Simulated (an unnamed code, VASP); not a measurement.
# GaP in VASP and in the unnamed code

```
Ga P
1.0
    -0.10052    2.73389    2.73389
     2.73389   -0.10052    2.73389
     2.73389    2.73389   -0.10052
Ga P
1 1
Direct
  0.99784 0.99784 0.99784
  0.25216 0.25216 0.25216
```

Change from the starting cell: epitaxial_111 strain +4.0%.

Alike in both runs: task single point; functional r2SCAN; k mesh 8 × 8 × 8; no spin polarisation.

|  | VASP | unnamed code |
| --- | --- | --- |
| version | VASP 6.6.1 | unnamed code |
| potentials or method | VASP PAW PBE potentials, release 64 (Ga_d, P) | plane waves, PAW |
| plane-wave cutoff (eV) | 520 | 500 |
| occupations | gaussian, width 0.01 eV | fixed |
| valence electrons in the cell | 18 | 18 |

VASP gave:

```
gap on the k mesh at the Fermi level (eV)                     : 1.10
pressure (GPa)                                                : -4.7
traceless stress, the component that is largest in VASP (GPa) : 2.34
```

Problem. Estimate the unnamed code's values.

Solution. gap on the k mesh at the Fermi level (eV): 1.11; pressure (GPa): -4.7; traceless stress, the component that is largest in VASP (GPa): 2.34.

VASP's potentials were made for PBE, not for r2SCAN.

Cost of the runs:

|  | VASP | unnamed code |
| --- | --- | --- |
| wall time | not given | 3.5 s |
| run on | 1 core | 2 threads |
| processor | Intel Xeon 8259CL | AMD EPYC 7R13 (Zen 3) |
| launch command | `mpirun -np 1 vasp_std > vasp.out` | `dft run input.yaml --threads 2 --pin off --max-ram 29491MiB --backend cpu --events-out ev --progress --plain --runs-dir out` |

Each time is that of a single run on a host shared with other jobs, which can slow it. A time includes anything else that the run computed. The unnamed code was a development build.
